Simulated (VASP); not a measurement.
## Sc2GeTe2: single point with PBE

The system is Sc2GeTe2.

```
Sc Ge Te
1.0
     5.05103    0.00000    0.00000
     0.00000    5.05103    0.00000
     0.00000    0.00000    8.29180
Sc Ge Te
2 1 2
Direct
  0.00000 0.00000 0.18725
  0.00000 0.00000 0.81275
  0.00000 0.00000 0.50000
  0.00000 0.50000 0.00000
  0.50000 0.00000 0.00000
```

The cell was generated, and may not be a known phase.

```yaml
Program: VASP 6.6.1
Task: single point
Functional: PBE
Potentials_or_basis: VASP PAW PBE potentials, release 64 (Sc_sv, Ge_d, Te)
Cutoff: 520 eV
k_mesh: 4 × 4 × 2
Occupations: gaussian, width 0.1 eV
Spin: no spin polarisation
Dipole_correction: no
Further_INCAR_settings: ALGO = Normal; EDIFF = 1e-07; NBANDS = 32
```

```yaml
Pressure: 0.1 GPa
Largest_force: 0.034 eV/Å
Band_gap_on_the_k_mesh: zero (bands 24 and 25 overlap by 0.27 eV)
```

Forces on the atoms (eV/Å):
```
Sc   0.000  0.000  0.034
Sc   0.000  0.000 -0.034
Ge   0.000  0.000  0.000
Te   0.000  0.000  0.000
Te   0.000  0.000  0.000
```

Stress tensor (GPa, compression positive):
```
0.04 0.00 0.00
0.00 0.04 0.00
0.00 0.00 0.26
```

Levels at points of the mesh, in eV from the Fermi level:
```tsv
k point	band 21	band 22	band 23	band 24	band 25	band 26	band 27	band 28
(0.00, 0.00, 0.00)	-0.88	-0.48	-0.48	-0.24	0.62	0.62	0.75	1.34
(0.50, 0.00, 0.00)	-2.33	-1.92	-0.84	-0.81	0.49	0.53	1.08	1.14
(0.50, 0.50, 0.00)	-1.40	-0.91	-0.61	-0.61	0.73	0.80	1.07	1.11
(0.00, 0.00, 0.50)	-1.59	-0.39	-0.39	0.27	0.31	0.31	0.76	1.34
(0.50, 0.00, 0.50)	-2.33	-1.92	-1.05	-0.49	0.40	0.62	0.92	1.07
(0.50, 0.50, 0.50)	-1.40	-0.93	-0.33	-0.33	0.67	0.71	0.71	1.05
```

Run time: 80 s on 1 thread of Intel(R) Xeon(R) Platinum 8488C (Sapphire Rapids) (shared host), peak memory 0.35 GiB.

Caveat: the k points lie up to 0.38 Å⁻¹ apart; spin-orbit coupling is left out, which moves the levels of the heavy elements.
